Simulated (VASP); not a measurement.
Wanted: the native input for a VASP 6.6.1 run.

| Item | Value |
| --- | --- |
| Task | single point |
| Functional | r2SCAN |
| Potentials or basis | VASP PAW PBE potentials, release 64 (Cd, S) |
| Cutoff | 550 eV |
| k mesh | 6 × 6 × 6 |
| Occupations | gaussian, width 0.1 eV |
| Spin | no spin polarisation |
| Dipole correction | no |
| Further INCAR settings | ALGO = Normal; EDIFF = 1e-06; NBANDS = 16 |

CdS:

```
CELL_PARAMETERS angstrom
0.00000 2.91250 2.91250
2.91250 0.00000 2.91250
2.91250 2.91250 0.00000
ATOMIC_POSITIONS crystal
Cd 0.00000 0.00000 0.00000
S 0.25000 0.25000 0.25000
```

One way to write it, as run:

POSCAR

```
CdS
1.0
    0.0000000000      2.9125000000      2.9125000000
    2.9125000000      0.0000000000      2.9125000000
    2.9125000000      2.9125000000      0.0000000000
Cd S
1 1
Direct
    0.0000000000      0.0000000000      0.0000000000
    0.2500000000      0.2500000000      0.2500000000
```

INCAR.step1

```
SYSTEM = CdS
  PREC = Accurate
  ENCUT = 550
  ISMEAR = 0
  SIGMA = 0.1
  LREAL = .False.
  LASPH = .True.
  NELM = 120
  NBANDS = 16
  GGA = PE
  ALGO = Normal
  EDIFF = 1E-5
  LWAVE = .True.
  LCHARG = .False.
  GGA_COMPAT = .False.
```

INCAR.step2

```
SYSTEM = CdS
  PREC = Accurate
  ENCUT = 550
  EDIFF = 1E-6
  ISMEAR = 0
  SIGMA = 0.1
  LREAL = .False.
  LASPH = .True.
  NELM = 120
  ALGO = Normal
  ISIF = 2
  LWAVE = .False.
  LCHARG = .True.
  METAGGA = R2SCAN
  LMIXTAU = .True.
  LELF = .True.
  LVHAR = .True.
  NBANDS = 16
  ISTART = 1
  GGA_COMPAT = .False.
```

KPOINTS

```
regular mesh
0
Gamma
  6 6 6
  0 0 0
```

Potentials or basis: VASP PAW PBE potentials, release 64 (Cd, S).

The run is started by

```bash
$ cat potpaw_PBE.64/Cd/POTCAR potpaw_PBE.64/S/POTCAR > POTCAR
$ cp INCAR.step1 INCAR
$ mpirun -np 1 vasp_std > vasp.out
$ cp INCAR.step2 INCAR
$ mpirun -np 1 vasp_std > vasp.out
```

It gave:

```json
{"Pressure": "2.1 GPa", "Band gap on the k mesh": "1.60 eV"}
```

Caveat: the PAW data sets were made with another functional, which shifts forces and pressure a little.

It took 36 s on 1 thread of Intel Xeon 8481C, with other jobs on the host, peak memory 0.18 GiB.
